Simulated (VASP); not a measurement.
Runs of VASP 6.6.1 on SnO. The structure is that of space group Pmn2_1 (No. 31), or close to it. The cells are those of the table. 

| cell | gap on the mesh (eV) | pressure (GPa) | largest force (eV/Å) |
| --- | --- | --- | --- |
| a = 3.572, b = 6.146, c = 3.356 Å, 4 atoms | 0.98 | -4.3 | 0.97 |
| a = 3.361, b = 5.783, c = 3.790 Å, 4 atoms | 1.27 | -0.5 | 0.12 |
| a = 3.038, b = 5.227, c = 4.638 Å, 4 atoms | 0.80 | (b) | 0.93 |
| a = 3.262, b = 5.613, c = 4.023 Å, 4 atoms | (a) | 1.0 | 0.25 |

Alike in all rows: task single point; level PBEsol; potentials or basis VASP PAW PBE potentials, release 64 (Sn_d, O); no spin polarisation; k mesh 10 × 6 × 8; cutoff (eV) 520; smearing gaussian 0.05 eV.

Problem. Estimate the missing entries.

Solution. (a) 1.19; (b) 3.5.

Caveats: the PAW data sets were made with another functional, which shifts forces and pressure a little; spin-orbit coupling is left out, which moves the levels of the heavy elements; the stress differs along the axes, from -8 to 1 GPa (at least some runs); the stress differs along the axes, from -2 to 7 GPa (at least some runs); semilocal functionals underestimate gaps, and a narrow one can read as zero (at least some runs).

A k mesh can miss the band edges, and the runs leave out spin-orbit coupling on Sn.

Time and hardware: 4 timed runs behind this (PBEsol single point; inputs of 4 atoms) took 1.8 to 2.3 min of wall time each, on one MPI rank of AMD EPYC 9R45 (Zen 5). Launch command: `mpirun -np 1 vasp_std > vasp.out`. The hosts were shared with other jobs, which can slow a run.
